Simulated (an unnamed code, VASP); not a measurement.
LiH in VASP and in the unnamed code

```
CELL_PARAMETERS angstrom
-1.40251 2.43151 -0.00335
-2.80387 0.00067 0.00099
-1.40571 0.79547 9.51137
ATOMIC_POSITIONS crystal
Li 0.00530 0.99581 0.00004
Li 0.49854 0.50102 0.49991
Li 0.08722 0.08552 0.74269
Li 0.90831 0.91753 0.25730
H 0.20560 0.20827 0.37849
H 0.79345 0.79338 0.62138
H 0.37759 0.37537 0.87153
H 0.62400 0.62309 0.12866
```

Change from the starting cell: cell x1, atoms moved at random (sigma 0.05 Å) and cell strained at random (1.5 %), then relaxed without symmetry.

Alike in both runs: functional PBE; k mesh 6 × 6 × 6; occupations gaussian, width 0.1 eV; no spin polarisation.

The unnamed code relaxed the structure, and its values are those at the end. VASP's run is a single point on that final structure, the one shown.

|  | VASP | unnamed code |
| --- | --- | --- |
| version | VASP 6.6.1 | unnamed code |
| potentials or method | VASP PAW PBE potentials, release 64 (Li_sv, H) | scalar-relativistic, plane waves, PAW |
| plane-wave cutoff (eV) | 520 | 420 |
| valence electrons in the cell | 16 | 16 |

```tsv
	VASP	unnamed code	unnamed code less VASP
gap on the k mesh at the Fermi level (eV)	3.59	3.59	+0.003
least direct gap on the mesh (eV)	3.69	3.70	+0.006
```

The k mesh is coarse, so the values compare programs but aren't converged. Noted on VASP's run: the cutoff is under 1.25 times that of the potentials, so the pressure is a little rough.

How long it took:

- unnamed code: 50 s of wall time on 1 thread of an Arm Neoverse V1, started by `dft run input.yaml --threads 1 --pin off --max-ram 2560MiB --backend cpu --events-out ev --progress --plain --runs-dir out`.

Each time is that of a single run on a host shared with other jobs, which can slow it. The unnamed code's time covers its whole relaxation, of 4 steps. The unnamed code was a development build.
